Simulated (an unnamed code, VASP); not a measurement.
**Sc2Al in VASP and in the unnamed code**

INCAR

```
PREC = Accurate ; ENCUT = 520
EDIFF = 1E-7 ; ISMEAR = 0
SIGMA = 0.1 ; LREAL = F
LASPH = T ; NELM = 60
ALGO = Fast ; ISIF = 2
LWAVE = F ; LCHARG = F
GGA = PE ; NBANDS = 34
```

The input KPOINTS:

```
Automatic mesh
0
Gamma
  6 6 2
```

File POSCAR:

```
Sc2Al
1.0
    2.9532787700      0.0000000000      0.0000000000
   -1.4766393800      2.5576144400      0.0000000000
    0.0000000000      0.0000000000     13.9085531100
Sc Al
4 2
Direct
    0.3333333300      0.6666666700      0.5000000000
    0.6666666700      0.3333333300      0.0000000000
    0.6666666700      0.3333333300      0.3333333300
    0.6666666700      0.3333333300      0.6666666700
    0.3333333300      0.6666666700      0.8333333300
    0.3333333300      0.6666666700      0.1666666700
```

Input for the unnamed code:

```yaml
crystal:
  lattice:
    - [2.95327877, 0.0, 0.0]
    - [-1.47663938, 2.55761444, 0.0]
    - [0.0, 0.0, 13.90855311]
  atoms:
    - { symbol: Sc, position: [0.33333333, 0.66666667, 0.5] }
    - { symbol: Sc, position: [0.66666667, 0.33333333, 0.0] }
    - { symbol: Sc, position: [0.66666667, 0.33333333, 0.33333333] }
    - { symbol: Sc, position: [0.66666667, 0.33333333, 0.66666667] }
    - { symbol: Al, position: [0.33333333, 0.66666667, 0.83333333] }
    - { symbol: Al, position: [0.33333333, 0.66666667, 0.16666667] }
basis:
  ecutwfc: 420
kpoints:
  mp_grid: { grid: [6, 6, 2] }
hamiltonian:
  xc: pbe
scf:
  occupations: { method: gaussian, width: 0.1 }
  lower_state_search: "off"
output:
  forces: true
  stress: true
  eigenvalues: true
```

Alike in both runs: task single point; functional PBE; k mesh 6 × 6 × 2; occupations gaussian, width 0.1 eV; no spin polarisation.

```csv
,VASP,unnamed code
version,VASP 6.6.1,unnamed code
potentials or method,"VASP PAW PBE potentials, release 64 (Sc_sv, Al), cutoff 520 eV","scalar-relativistic, plane waves, PAW"
valence electrons in the cell,50,50
```

```csv
,VASP,unnamed code,unnamed code less VASP
gap on the k mesh at the Fermi level (eV),none,none,-
pressure (GPa),20.1,20.0,-0.13
"traceless stress, the component that is largest in VASP (GPa)",1.41,1.35,-0.053
rms of the force components (eV/Å),0.292,0.289,-0.0025
```

Atom by atom the forces differ by 0.003 eV/Å (rms over components). A gap of «none» marks a metal or a gap that the smearing closes. With one functional, cell and mesh, what is left measures potentials, basis and numerics.

The k mesh is coarse, so the values compare programs but aren't converged.

Cost of the runs:

|  | VASP | unnamed code |
| --- | --- | --- |
| wall time | not given | 1.1 s |
| run on | 1 core | 1 thread |
| processor | AMD EPYC 7R13 (Zen 3) | AMD EPYC 9R45 (Zen 5) |
| launch command | `mpirun -np 1 vasp_std > vasp.out` | `dft run input.yaml --threads 1 --pin off --max-ram 2560MiB --backend cpu --events-out ev --progress --plain --runs-dir out` |

Each run was timed once on a host shared with other jobs, which can slow it. A time includes anything else that the run computed. The unnamed code was a development build.
